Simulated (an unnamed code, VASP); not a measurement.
# One calculation of HfN, two programs

```
Hf N
1.0
     0.00000    2.27866    2.23398
     2.27866    0.00000    2.23398
     2.27866    2.27866    0.00000
Hf N
1 1
Direct
  0.99842 0.00158 0.00158
  0.52014 0.47986 0.47986
```

Change from the starting cell: mode 4 frozen in at -0.090 Å, equal normal strain along x and y +0.0200.

Alike in both runs: task single point; functional LDA; k mesh 18 × 18 × 18; occupations gaussian, width 0.15 eV; no spin polarisation.

|  | VASP | unnamed code |
| --- | --- | --- |
| version | VASP 6.6.1 | unnamed code |
| potentials or method | VASP PAW LDA potentials, release 64 (Hf_pv, N), cutoff 520 eV | scalar-relativistic, plane waves, PAW |
| valence electrons in the cell | 15 | 31 |

The unnamed code gave:

```
gap on the k mesh at the Fermi level (eV)                     : none
pressure (GPa)                                                : -9.5
traceless stress, the component that is largest in VASP (GPa) : 4.92
rms of the force components (eV/Å)                            : 0.574
```

Estimate VASP's values.

gap on the k mesh at the Fermi level (eV): none; pressure (GPa): -10.7; traceless stress, the component that is largest in VASP (GPa): 4.94; rms of the force components (eV/Å): 0.580.

LDA's correlation is that of Perdew and Zunger in VASP and of Perdew and Wang (1992) in the unnamed code. Atom by atom the forces differ by 0.006 eV/Å (rms over components). A gap of «none» marks a metal or a gap that the smearing closes. VASP's potentials hold 15 valence electrons a cell and the unnamed code's 31, so a difference there can come from the potentials and not from the codes.

Spin-orbit coupling is off throughout.

Run times:

|  | VASP | unnamed code |
| --- | --- | --- |
| wall time | not given | 99 s |
| run on | 1 core | 1 thread |
| processor | AMD EPYC 7R13 | Arm Neoverse N1 |
| launch command | `mpirun -np 1 vasp_std > vasp.out` | `dft run input.yaml --threads 1 --pin off --max-ram 2048MiB --backend cpu --events-out ev --progress --plain --runs-dir out` |

Each time is that of a single run on a shared host, so it is rough. A run may also have computed things that aren't shown. The unnamed code was a development build.
